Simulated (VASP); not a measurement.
Wanted: the native input for a VASP 6.6.1 run.

| Property | Result |
| --- | --- |
| Task | single point |
| Functional | PBE |
| Potentials or basis | VASP PAW PBE potentials, release 64 (O) |
| Cutoff | 520 eV |
| k mesh | 16 × 16 × 16 |
| Occupations | fermi-dirac, width 0.03 eV |
| Spin | no spin polarisation |
| Dipole correction | no |
| Further INCAR settings | ALGO = Normal; EDIFF = 1e-06; NBANDS = 9 |

The structure of O lies in POSCAR:

```
O
1.0
    0.0000000000      1.6071239845      1.6071239845
    1.6071239845      0.0000000000      1.6071239845
    1.6071239845      1.6071239845      0.0000000000
O
1
Direct
    0.0000000000      0.0000000000      0.0000000000
```

This cell differs from its parent crystal: volume scaled by 1.04.

One way to write it, as run:

INCAR

```
PREC = Accurate ; ENCUT = 520
EDIFF = 1E-6 ; ISMEAR = -1
SIGMA = 0.03 ; LREAL = F
LASPH = T ; NELM = 80
ALGO = Normal ; ISIF = 2
LWAVE = F ; LCHARG = F
GGA = PE ; NBANDS = 9
```

KPOINTS

```
Automatic mesh
0
Gamma
  16 16 16
```

Potentials or basis: VASP PAW PBE potentials, release 64 (O).

The run is started by

```sh
$ cat potpaw_PBE.64/O/POTCAR > POTCAR
$ mpirun -np 1 vasp_std > vasp.out
```

Results of the run:

```
Pressure               : -5.5 GPa
Band gap on the k mesh : zero (band 3 reaches 3.18 eV, above the bottom of band 4 at 0.04 eV)
```

Run time: 5 s on 1 thread of AMD EPYC 9R14 (Zen 4), with other jobs on the host, peak memory 0.09 GiB.
